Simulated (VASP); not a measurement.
Crystal: LuAl3N4.

```
Lu Al N
1.0
     5.08305    0.00000    0.00000
     0.00000    5.08305    0.00000
     0.00000    0.00000    5.08305
Lu Al N
1 3 4
Cartesian
  2.5415 2.5415 2.5415
  2.5415 0.0000 0.0000
  0.0000 2.5415 0.0000
  0.0000 0.0000 2.5415
  0.0000 0.0000 0.0000
  0.0000 2.5415 2.5415
  2.5415 0.0000 2.5415
  2.5415 2.5415 0.0000
```

The cell was generated, and may not be a known phase.

```yaml
Program: VASP 6.6.1
Task: relaxation of cell and atoms
Functional: PBE
Potentials_or_basis: VASP PAW PBE potentials, release 64 (Lu, Al, N)
Cutoff: 600 eV
k_mesh: 3 × 3 × 3
Occupations: gaussian, width 0.15 eV
Spin: no spin polarisation
```

At the start: pressure -34.6 GPa; volume 16.42 Å³/atom.

**Question.** How do energy, volume and symmetry change on relaxing?

**Answer.** Over 3 steps the energy falls by 1049.5 meV/atom and the volume is 10.18 Å³/atom (-38.0 %); space group Pm-3m (No. 221, to 0.1 Å) before and after.

The path:
| step | energy change (eV) | largest force (eV/Å) | pressure (GPa) | volume (Å³) |
| --- | --- | --- | --- | --- |
| 1 | 0.0000 | 0.0000 | -34.57 | 131.33 |
| 2 | -8.0007 | 0.0000 | 20.85 | 74.86 |
| 3 | -8.3963 | 0.0000 | -0.12 | 81.41 |

Final structure:
```xyz
8
Lattice="4.3341 0.0000 0.0000 0.0000 4.3341 0.0000 0.0000 0.0000 4.3341" Properties=species:S:1:pos:R:3 pbc="T T T"
Lu    2.1671    2.1671    2.1671
Al    2.1671    0.0000    0.0000
Al    0.0000    2.1671    0.0000
Al    0.0000    0.0000    2.1671
N     0.0000    0.0000    0.0000
N     0.0000    2.1671    2.1671
N     2.1671    0.0000    2.1671
N     2.1671    2.1671    0.0000
```

Caveat: the volume moved by over 15 % at a fixed basis, so the end points are rough.

Run time: the PBE cell relaxation behind this (8 atoms in its input) took 3 min on one MPI rank of Intel Xeon (Emerald Rapids). The command was `mpirun -np 1 vasp_std > vasp.out`. The host was shared with other jobs.
